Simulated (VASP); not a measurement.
# BiP in VASP: a series of runs, part 2 of 2

VASP 6.6.1. Earlier steps stand in the parts before.

## (4) Single point, PBEsol

This run uses another cell than the first one, of 24.03 Å³/atom.

Contents of INCAR:

```
SYSTEM = BiP
  PREC = Accurate
  ENCUT = 520
  EDIFF = 1E-6
  ISMEAR = 0
  SIGMA = 0.05
  LREAL = .False.
  LASPH = .True.
  NELM = 100
  ALGO = Normal
  ISIF = 2
  LWAVE = .False.
  LCHARG = .True.
  GGA = PS
  LELF = .True.
  LVHAR = .True.
  NBANDS = 17
```

Contents of KPOINTS:

```
Automatic mesh
0
Gamma
  12 12 10
  0 0 0
```

Contents of POSCAR:

```
BiP
1.0
    3.8503612769      0.0000000000      0.0000000000
   -1.9251806384      3.3345106795      0.0000000000
    0.0000000000      0.0000000000      3.7439277789
Bi P
1 1
Direct
    0.0000000000      0.0000000000      0.0000000000
    0.6666666667      0.3333333333      0.5000000000
```

Potentials or basis: VASP PAW PBE potentials, release 64 (Bi_d, P).

Started as:

```sh
$ cat potpaw_PBE.64/Bi_d/POTCAR potpaw_PBE.64/P/POTCAR > POTCAR
$ mpirun -np 1 vasp_std > vasp.out
```

OUTCAR:

```text
SYSTEM = BiP
   PREC = Accurate
   ENCUT = 520
   EDIFF = 1E-6
   ISMEAR = 0
   LREAL = .False.
   LASPH = .True.
   NELM = 100
   ISIF = 2
   GGA = PS

 ion  position               nearest neighbor table
   1  0.000  0.000  0.000-   2 2.91   2 2.91   2 2.91   2 2.91   2 2.91   2 2.91
   2  0.667  0.333  0.500-   1 2.91   1 2.91   1 2.91   1 2.91   1 2.91   1 2.91

  LATTYP: Found a hexagonal cell.
 ALAT       =     3.8503612769
 C/A-ratio  =     0.9723575295

  Lattice vectors:

 A1 = (   3.8503612769,   0.0000000000,   0.0000000000)
 A2 = (  -1.9251806384,   3.3345106795,   0.0000000000)
 A3 = (   0.0000000000,   0.0000000000,   3.7439277789)

Analysis of symmetry for initial positions (statically):
=====================================================================
 Subroutine PRICEL returns:
 Original cell was already a primitive cell.

 Routine SETGRP: Setting up the symmetry group for a
 hexagonal supercell.

 Subroutine GETGRP returns: Found 12 space group operations
 (whereof 12 operations were pure point group operations)
 out of a pool of 24 trial point group operations.

The static configuration has the point symmetry D_3h.

Analysis of symmetry for dynamics (positions and initial velocities):
=====================================================================
 Subroutine PRICEL returns:
 Original cell was already a primitive cell.

 Routine SETGRP: Setting up the symmetry group for a
 hexagonal supercell.

 Subroutine GETGRP returns: Found 12 space group operations
 (whereof 12 operations were pure point group operations)
 out of a pool of 24 trial point group operations.

The dynamic configuration has the point symmetry D_3h.

 Subroutine INISYM returns: Found 12 space group operations
 (whereof 12 operations are pure point group operations),
 and found     1 'primitive' translations

----------------------------------------------------------------------------------------

                                     Primitive cell

  volume of cell :      48.0686

  direct lattice vectors                    reciprocal lattice vectors
     3.850361277  0.000000000  0.000000000     0.259715888  0.149947038  0.000000000
    -1.925180638  3.334510680  0.000000000     0.000000000  0.299894076  0.000000000
     0.000000000  0.000000000  3.743927779     0.000000000  0.000000000  0.267099169

  length of vectors
     3.850361277  3.850361277  3.743927779     0.299894076  0.299894076  0.267099169

  position of ions in fractional coordinates (direct lattice)
     0.000000000  0.000000000  0.000000000
     0.666666667  0.333333333  0.500000000

  ion indices of the primitive-cell ions
   primitive index   ion index
                 1           1
                 2           2

----------------------------------------------------------------------------------------

 KPOINTS: Automatic mesh

Automatic generation of k-mesh.
 Grid dimensions read from file:
 generate k-points for:   12   12   10

 Generating k-lattice:

  Cartesian coordinates                     Fractional coordinates (reciprocal lattice)
     0.021642991  0.012495587  0.000000000     0.083333333  0.000000000  0.000000000
     0.000000000  0.024991173  0.000000000     0.000000000  0.083333333  0.000000000
     0.000000000  0.000000000  0.026709917     0.000000000  0.000000000  0.100000000

  Length of vectors
     0.024991173  0.024991173  0.026709917

  Shift w.r.t. Gamma in fractional coordinates (k-lattice)
     0.000000000  0.000000000  0.000000000

 Subroutine IBZKPT returns following result:
 ===========================================

 Found    114 irreducible k-points:

 Following reciprocal coordinates:
            Coordinates               Weight
  0.000000  0.000000  0.000000      1.000000
  0.083333  0.000000  0.000000      6.000000
  0.166667  0.000000  0.000000      6.000000
  0.250000  0.000000  0.000000      6.000000
  0.333333  0.000000  0.000000      6.000000
  0.416667  0.000000  0.000000      6.000000
[... 16 lines left out ...]
  0.250000  0.000000  0.100000     12.000000
  0.333333  0.000000  0.100000     12.000000
 [... further k-points ...]
   k-points           NKPTS =    114   k-points in BZ     NKDIM =    114   number of bands    NBANDS=     17
   number of dos      NEDOS =    301   number of ions     NIONS =      2
   total plane-waves  NPLWV =  25200
   dimension x,y,z NGX =    30 NGY =   30 NGZ =   28
   dimension x,y,z NGXF=    60 NGYF=   60 NGZF=   56
   ions per type =               1   1
   NGX,Y,Z   is equivalent  to a cutoff of  12.95, 12.95, 12.43 a.u.
   NGXF,Y,Z  is equivalent  to a cutoff of  25.91, 25.91, 24.87 a.u.
 SYSTEM =  BiP
   PREC   = accura    normal or accurate (medium, high low for compatibility)
   ISTART =      0    job   : 0-new  1-cont  2-samecut
   ICHARG =      2    charge: 1-file 2-atom 10-const
   ISPIN  =      1    spin polarized calculation?
   LNONCOLLINEAR =      F non collinear calculations
   LSORBIT =      F    spin-orbit coupling
   LASPH  =      T    aspherical Exc in radial PAW
   ENCUT  =  520.0 eV  38.22 Ry    6.18 a.u.   7.16  7.16  6.96*2*pi/ulx,y,z
   NELM   =    100;   NELMIN=  2; NELMDL= -5     # of ELM steps
   EDIFF  = 0.1E-05   stopping-criterion for ELM
   LREAL  =      F    real-space projection
   EDIFFG = 0.1E-04   stopping-criterion for IOM
   NSW    =      0    number of steps for IOM
   IBRION =     -1    ionic relax: 0-MD 1-quasi-New 2-CG
   NFREE  =      0    steps in history (QN), initial steepest desc. (CG)
   ISIF   =      2    stress and relaxation
   ISYM   =      2    0-nonsym 1-usesym 2-fastsym
   POTIM  = 0.5000    time-step for ionic-motion
   TEBEG  =    0.0;   TEEND  =   0.0 temperature during run
   PSTRESS=    0.0 pullay stress
   NELECT =      20.0000    total number of electrons
   NUPDOWN=      -1.0000    fix difference up-down
   EMIN   =  10.00;   EMAX   =-10.00  energy-range for DOS
   EFERMI =   0.00;   METHOD = LEGACY
   ISMEAR =     0;   SIGMA  =   0.05  broadening in eV -4-tet -1-fermi 0-gaus
   EFERMI_NEDOS =   21; number of points for ismear=-14 and -15
   IALGO  =     38    algorithm
   IMIX   =      4    mixing-type and parameters
     AMIX     =   0.40;   BMIX     =  1.00
     AMIX_MAG =   1.60;   BMIX_MAG =  1.00
  volume/ion in A,a.u.               =      24.03       162.19
  Fermi-wavevector in a.u.,A,eV,Ry     =   1.222169  2.309564 20.322971  1.493696
  Thomas-Fermi vector in A             =   2.357325
   LORBIT       =      0    0 simple, 1 ext, 2 COOP (PROOUT), +10 PAW based schemes
   GGA     = PS    functional components
   LHFCALC =     F    Hartree Fock is set to
   AEXX    =    0.0000 exact exchange contribution
   IVDW    =     0    specifies the selected vdW correction
   LEPSILON=     F    determine dielectric tensor
   LRPA    =     F    only Hartree local field effects (RPA)
 non-spin polarized calculation
 Gauss-broadening in eV      SIGMA  =   0.05
  energy-cutoff  :      520.00
  volume of cell :       48.07
 maximum number of plane-waves:      1316
 NGX is ok and might be reduce to    30

 number of electron      20.0000003 magnetization

 Free energy of the ion-electron system (eV)
  ---------------------------------------------------
  ext. energy  EPLUGINS =         0.00000000
  ---------------------------------------------------
  free energy    TOTEN  =        -9.58521977 eV

  energy without entropy =       -9.58424989  energy(sigma->0) =       -9.58473483

 E-fermi :   7.5041     XC(G=0): -10.4802

 val. band max:        7.4712288306   @ k =   0.3333   0.1667   0.1000
 cond. band min:       7.5323992794   @ k =   0.0833   0.0000   0.5000
 fundamental gap:      0.0611704488
 Fermi energy:         7.5040537448

 k-point     1 :       0.0000    0.0000    0.0000
  band No.  band energies     occupation
      1     -15.4822      2.00000
      2     -15.4567      2.00000
      3     -15.4567      2.00000
      4     -15.3973      2.00000
      5     -15.3973      2.00000
      6      -6.6074      2.00000
[... 9 lines left out ...]
     16      17.9938      0.00000
     17      18.0265      0.00000

 k-point     2 :       0.0833    0.0000    0.0000
  band No.  band energies     occupation
      1     -15.4803      2.00000
      2     -15.4572      2.00000
      3     -15.4528      2.00000
      4     -15.3992      2.00000
      5     -15.3977      2.00000
      6      -6.5232      2.00000
[... 9 lines left out ...]
     16      17.4627      0.00000
     17      17.9080      0.00000
[... 421 lines left out ...]
 k-point    24 :       0.3333    0.0000    0.1000
  band No.  band energies     occupation
      1     -15.4754      2.00000
      2     -15.4398      2.00000
      3     -15.4221      2.00000
      4     -15.4120      2.00000
      5     -15.4049      2.00000
      6      -5.2314      2.00000
[... 9 lines left out ...]
     16      16.8570      0.00000
     17      17.2467      0.00000

 [... further k-points ...]
[... 5 lines left out ...]
  --------------------------------------------------------------------------------------
  -------------------------------------------------------------------------------------
  Total        0.1555794      0.1555794     -0.1502296      0.0000000     -0.0000000      0.0000000
  in kB        5.1856322      5.1856322     -5.0073151      0.0000000     -0.0000000      0.0000000
  external PRESSURE =       1.7879831 kB  Pullay stress =       0.0000000 kB

 VOLUME and BASIS-vectors are now :
 -----------------------------------------------------------------------------
  energy-cutoff  :      520.00
  volume of cell :       48.07
      direct lattice vectors                 reciprocal lattice vectors
     3.850361277  0.000000000  0.000000000     0.259715888  0.149947038  0.000000000
    -1.925180638  3.334510680  0.000000000     0.000000000  0.299894076  0.000000000
     0.000000000  0.000000000  3.743927779     0.000000000  0.000000000  0.267099169

 POSITION                                       TOTAL-FORCE (eV/Angst)
 -----------------------------------------------------------------------------------
      0.00000      0.00000      0.00000         0.000000      0.000000      0.000000
      1.92518      1.11150      1.87196        -0.000000      0.000000      0.000000
 -----------------------------------------------------------------------------------
    total drift:                                0.000000     -0.000000      0.000000

  FREE ENERGIE OF THE ION-ELECTRON SYSTEM (eV)
  ---------------------------------------------------
  free  energy   TOTEN  =        -9.5852197675 eV

  energy  without entropy=       -9.5842498887  energy(sigma->0) =       -9.58473483
```

stdout:

```text
POSCAR found type information on POSCAR BiP
 POSCAR found :  2 types and       2 ions
 scaLAPACK will be used
 -----------------------------------------------------------------------------
|                                                                             |
|                                                                             |
|     You enforced a specific xc type in the INCAR file but a different       |
|     I HOPE YOU KNOW WHAT YOU ARE DOING!                                     |
|                                                                             |
 -----------------------------------------------------------------------------

 LDA part: xc-table for (Slater+PW92), standard interpolation
 POSCAR, INCAR and KPOINTS ok, starting setup
 FFT: planning ... GRIDC
 FFT: planning ... GRID_SOFT
 FFT: planning ... GRID
 WAVECAR not read
 entering main loop
```

It took 67 s on 1 thread of Intel Xeon Platinum 8375C at 2.90GHz (Ice Lake), shared host; peak memory 0.23 GiB.

Results:

```
Free energy            : -9.5852 eV
Pressure               : 0.2 GPa
Band gap on the k mesh : zero (bands 10 and 11 overlap by 3.21 eV)
```

Caveat: the PAW data sets were made with another functional, which shifts forces and pressure a little; spin-orbit coupling is left out, which moves the levels of the heavy elements.

## (5) Single point, PBEsol+D3(BJ)

This run uses another cell than the first one, of 24.03 Å³/atom.

Contents of INCAR:

```
SYSTEM = BiP
PREC = Accurate
ENCUT = 520
EDIFF = 1E-6
ISMEAR = 0
SIGMA = 0.05
LREAL = .FALSE.
LASPH = .TRUE.
NELM = 60
ALGO = Normal
ISIF = 2
LWAVE = .FALSE.
LCHARG = .FALSE.
GGA = PS
IVDW = 12
NBANDS = 17
```

Contents of KPOINTS:

```
regular mesh
0
G
  10 10 8
  0 0 0
```

POSCAR is that of step 4.

Potentials or basis: VASP PAW PBE potentials, release 64 (Bi_d, P).

Started as:

```sh
$ cat potpaw_PBE.64/Bi_d/POTCAR potpaw_PBE.64/P/POTCAR > POTCAR
$ mpirun -np 1 vasp_std > vasp.out
```

OUTCAR:

```text
SYSTEM = BiP
   PREC = Accurate
   ENCUT = 520
   EDIFF = 1E-6
   ISMEAR = 0
   LREAL = .FALSE.
   LASPH = .TRUE.
   NELM = 60
   ISIF = 2
   GGA = PS
   IVDW = 12
 IVDW          = 12

 ion  position               nearest neighbor table
   1  0.000  0.000  0.000-   2 2.91   2 2.91   2 2.91   2 2.91   2 2.91   2 2.91
   2  0.667  0.333  0.500-   1 2.91   1 2.91   1 2.91   1 2.91   1 2.91   1 2.91

  LATTYP: Found a hexagonal cell.
 ALAT       =     3.8503612769
 C/A-ratio  =     0.9723575295

  Lattice vectors:
[... 670 lines left out ...]

 Edisp (eV)   -0.86380

 E8    (eV) :    -0.5811

  FORCE on cell =-STRESS in cart. coord.  units (eV):
  Direction    XX          YY          ZZ          XY          YZ          ZX
  --------------------------------------------------------------------------------------
  -------------------------------------------------------------------------------------
  Total      -0.88751    -0.88751    -0.88741    -0.00000     0.00000     0.00000
  in kB     -29.58182   -29.58182   -29.57826    -0.00000     0.00000     0.00000
  external pressure =      -29.58 kB  Pullay stress =        0.00 kB

 VOLUME and BASIS-vectors are now :
 -----------------------------------------------------------------------------
  energy-cutoff  :      520.00
  volume of cell :       48.07
      direct lattice vectors                 reciprocal lattice vectors
     3.850361277  0.000000000  0.000000000     0.259715888  0.149947038  0.000000000
    -1.925180638  3.334510680  0.000000000     0.000000000  0.299894076  0.000000000
     0.000000000  0.000000000  3.743927779     0.000000000  0.000000000  0.267099169

 POSITION                                       TOTAL-FORCE (eV/Angst)
 -----------------------------------------------------------------------------------
      0.00000      0.00000      0.00000         0.000000      0.000000      0.000000
      1.92518      1.11150      1.87196         0.000000      0.000000      0.000000
 -----------------------------------------------------------------------------------
    total drift:                                0.000000     -0.000000      0.000000

  FREE ENERGIE OF THE ION-ELECTRON SYSTEM (eV)
  ---------------------------------------------------
  free  energy   TOTEN  =       -10.4427405979 eV

  energy  without entropy=      -10.4406475758  energy(sigma->0) =      -10.44169409
```

stdout:

```text
POSCAR found type information on POSCAR BiP
 POSCAR found :  2 types and       2 ions
 scaLAPACK will be used
 -----------------------------------------------------------------------------
|                                                                             |
|                                                                             |
|     You enforced a specific xc type in the INCAR file but a different       |
|     I HOPE YOU KNOW WHAT YOU ARE DOING!                                     |
|                                                                             |
 -----------------------------------------------------------------------------

 LDA part: xc-table for (Slater+PW92), standard interpolation
 POSCAR, INCAR and KPOINTS ok, starting setup
 FFT: planning ... GRIDC
 FFT: planning ... GRID_SOFT
 FFT: planning ... GRID
 WAVECAR not read
 entering main loop
```

Run time: 25 s. Hardware: 1 thread of Intel Xeon 8481C, shared host; peak memory 0.21 GiB.

What came out:

```
Free energy                : -10.4427 eV
Pressure                   : -3.0 GPa
Band gap on the k mesh     : zero (bands 10 and 11 overlap by 3.09 eV)
Dispersion energy per atom : -0.432 eV
```

Caveat: three body term missing; the PAW data sets were made with another functional, which shifts forces and pressure a little; spin-orbit coupling is left out, which moves the levels of the heavy elements.

## (6) Single point, PBEsol (atom 1 (Bi) moved 0.12 Å along z)

Contents of INCAR:

```
SYSTEM = BiP
  PREC = Accurate
  ENCUT = 520
  EDIFF = 1E-6
  ISMEAR = 0
  SIGMA = 0.05
  LREAL = .False.
  LASPH = .True.
  NELM = 60
  ALGO = Normal
  ISIF = 2
  LWAVE = .False.
  LCHARG = .False.
  GGA = PS
  NBANDS = 17
```

Contents of KPOINTS:

```
Automatic mesh
0
Gamma
  10 10 8
  0 0 0
```

Edit POSCAR of step 5 so:

```diff
@@ -8,3 +8,3 @@
 Direct
-    0.0000000000      0.0000000000      0.0000000000
+    0.0000000000      0.0000000000      0.0320519003
     0.6666666667      0.3333333333      0.5000000000
```

Potentials or basis: VASP PAW PBE potentials, release 64 (Bi_d, P).

Started as:

```sh
$ cat potpaw_PBE.64/Bi_d/POTCAR potpaw_PBE.64/P/POTCAR > POTCAR
$ mpirun -np 1 vasp_std > vasp.out
```

It took 24 s on 1 thread of Intel Xeon 8481C, shared host; peak memory 0.22 GiB.

It converged, with:

| Item | Value |
| --- | --- |
| Free energy | -9.5888 eV |
| Pressure | 0.8 GPa |
| Largest force | 0.157 eV/Å |
| Band gap on the k mesh | zero (bands 10 and 11 overlap by 2.65 eV) |

Forces on the atoms (eV/Å):
```
Bi   0.000  0.000  0.157
P    0.000  0.000 -0.157
```

Stress tensor (GPa, compression positive):
```
0.37 0.00 0.00
0.00 0.37 0.00
0.00 0.00 1.53
```

Levels at points of the mesh, in eV from the Fermi level:
```
           k point  band 8  band 9  band 10  band 11  band 12  band 13
(0.00, 0.00, 0.00)   -2.69   -1.10    -1.10     2.70     2.70     3.69
(0.50, 0.00, 0.00)   -2.87   -2.12    -0.69     1.94     2.14     4.17
(0.00, 0.00, 0.50)    0.15    0.15     0.86     1.51     2.44     2.44
(0.50, 0.00, 0.50)   -5.35   -4.88    -0.70     0.65     2.24     2.70
```

Caveat: the cell differs from its parent crystal (atom 1 (Bi) moved 0.12 Å along z); the PAW data sets were made with another functional, which shifts forces and pressure a little; spin-orbit coupling is left out, which moves the levels of the heavy elements.

## (7) Summary

```tsv
level	cell	k mesh	gap on the mesh (eV)	pressure (GPa)
PBEsol	a = 3.817, b = 3.817, c = 3.733 Å, angles 90.0, 90.0, 120.0°, 2 atoms, atomic positions A	10 × 10 × 8	none	1.4
PBEsol	a = 3.850, b = 3.850, c = 3.744 Å, angles 90.0, 90.0, 120.0°, 2 atoms, atomic positions A	10 × 10 × 8	none	0.0
PBEsol	a = 3.850, b = 3.850, c = 3.744 Å, angles 90.0, 90.0, 120.0°, 2 atoms, atomic positions A	12 × 12 × 10	none	0.2
PBEsol+D3(BJ)	a = 3.850, b = 3.850, c = 3.744 Å, angles 90.0, 90.0, 120.0°, 2 atoms, atomic positions A	10 × 10 × 8	none	-3.0
PBEsol	a = 3.850, b = 3.850, c = 3.744 Å, angles 90.0, 90.0, 120.0°, 2 atoms, atomic positions B	10 × 10 × 8	none	0.8
```

Alike in all rows: task single point; potentials or basis VASP PAW PBE potentials, release 64 (Bi_d, P); no spin polarisation; cutoff (eV) 520; smearing gaussian 0.05 eV.

Caveats: the PAW data sets were made with another functional, which shifts forces and pressure a little; spin-orbit coupling is left out, which moves the levels of the heavy elements; three body term missing (at least some runs).

Total energies depend on the potentials used, so only differences within one code and one set of settings carry meaning.

The gap in the log of VASP goes by the Fermi energy; the results here count the filled bands.